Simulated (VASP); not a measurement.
## PaBr2: single point with PBEsol

PaBr2:

```xyz
3
Lattice="3.4901 0.0000 0.0000 -1.7450 3.0225 0.0000 0.0000 0.0000 11.6763" Properties=species:S:1:pos:R:3 pbc="T T T"
Pa    0.0000    0.0000    0.0000
Br    0.0000    2.0150    2.0928
Br    1.7450    1.0075    9.5834
```

```
Program                : VASP 6.6.1
Task                   : single point
Functional             : PBEsol
Potentials or basis    : VASP PAW PBE potentials, release 64 (Pa, Br)
Cutoff                 : 520 eV
k mesh                 : 10 × 10 × 4
Occupations            : gaussian, width 0.05 eV
Spin                   : collinear spin
Starting moments       : [0.35, 0.0, 0.0] μB
Dipole correction      : no
Further INCAR settings : ALGO = Normal; EDIFF = 1e-06; NBANDS = 24
```

```yaml
Pressure: 0.0 GPa
Net_moment: 0.28 μB per cell
Site_moments: Pa +0.24; Br -0.01 μB
Valence_electrons_inside_the_program's_atomic_spheres: Pa 10.72; Br 4.88
```

Levels at points of the mesh, in eV from the Fermi level:
Spin up:
```csv
k point,band 11,band 12,band 13,band 14,band 15,band 16,band 17,band 18
"(0.00, 0.00, 0.00)",-2.81,-2.81,-1.23,-0.30,0.49,0.72,0.72,1.25
"(0.50, 0.00, 0.00)",-3.93,-3.32,-1.67,0.16,0.33,0.47,1.08,1.09
"(0.00, 0.00, 0.50)",-2.81,-2.81,-1.21,-0.30,0.48,0.72,0.72,1.25
"(0.50, 0.00, 0.50)",-3.93,-3.32,-1.68,0.16,0.33,0.47,1.08,1.09
```
Spin down:
| k point | band 11 | band 12 | band 13 | band 14 | band 15 | band 16 |
| --- | --- | --- | --- | --- | --- | --- |
| (0.00, 0.00, 0.00) | -2.80 | -2.80 | -1.13 | -0.21 | 0.56 | 0.82 |
| (0.50, 0.00, 0.00) | -3.92 | -3.32 | -1.58 | 0.25 | 0.50 | 0.61 |
| (0.00, 0.00, 0.50) | -2.80 | -2.80 | -1.12 | -0.21 | 0.55 | 0.82 |
| (0.50, 0.00, 0.50) | -3.92 | -3.32 | -1.58 | 0.25 | 0.50 | 0.61 |

It took 11 min on 1 thread of AMD EPYC 7R43 64-Core Processor (Zen 3) (shared host), peak memory 0.44 GiB.

Caveat: a moment this small can come from the mesh or the smearing; the PAW data sets were made with another functional, which shifts forces and pressure a little; spin-orbit coupling is left out, which moves the levels of the heavy elements.
